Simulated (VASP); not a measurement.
The system is Mg.

```
CELL_PARAMETERS angstrom
3.20930 0.00000 0.00000
-1.60465 2.77934 0.00000
0.00000 0.00000 5.21030
ATOMIC_POSITIONS crystal
Mg 0.33333 0.66667 0.25000
Mg 0.66667 0.33333 0.75000
```

- Program: VASP 6.6.1
- Task: relaxation of volume and atoms at fixed shape
- Functional: LDA
- Potentials or basis: VASP PAW LDA potentials, release 64 (Mg)
- Cutoff: 600 eV
- k mesh: 9 × 9 × 5
- Occupations: fermi-dirac, width 0.1 eV
- Spin: no spin polarisation

At the start: pressure -2.8 GPa; volume 23.24 Å³/atom.

Task: Where does the relaxation end?

Result: Over 3 steps the energy falls by 16.5 meV/atom and the volume is 21.47 Å³/atom (-7.6 %); space group P6_3/mmc (No. 194, to 0.1 Å) before and after.

The path:
| step | energy change (eV) | largest force (eV/Å) | pressure (GPa) | volume (Å³) |
| --- | --- | --- | --- | --- |
| 1 | 0.0000 | 0.0000 | -2.77 | 46.47 |
| 2 | -0.0307 | 0.0000 | -0.83 | 43.82 |
| 3 | -0.0331 | 0.0000 | -0.04 | 42.94 |

Final structure:
```cif
data_structure
_symmetry_space_group_name_H-M 'P 1'
_symmetry_Int_Tables_number 1
_cell_length_a 3.1259
_cell_length_b 3.1259
_cell_length_c 5.0748
_cell_angle_alpha 90.000
_cell_angle_beta 90.000
_cell_angle_gamma 120.000
_cell_volume 42.94
loop_
_atom_site_label
_atom_site_type_symbol
_atom_site_fract_x
_atom_site_fract_y
_atom_site_fract_z
_atom_site_occupancy
Mg1 Mg 0.33333 0.66667 0.25000 1
Mg2 Mg 0.66667 0.33333 0.75000 1
```

Run time: the LDA cell relaxation behind this (2 atoms in its input) took 14 s of wall time on one MPI rank of Intel Xeon 8481C. Launch command: `mpirun -np 1 vasp_std > vasp.out`. The host was shared with other jobs.
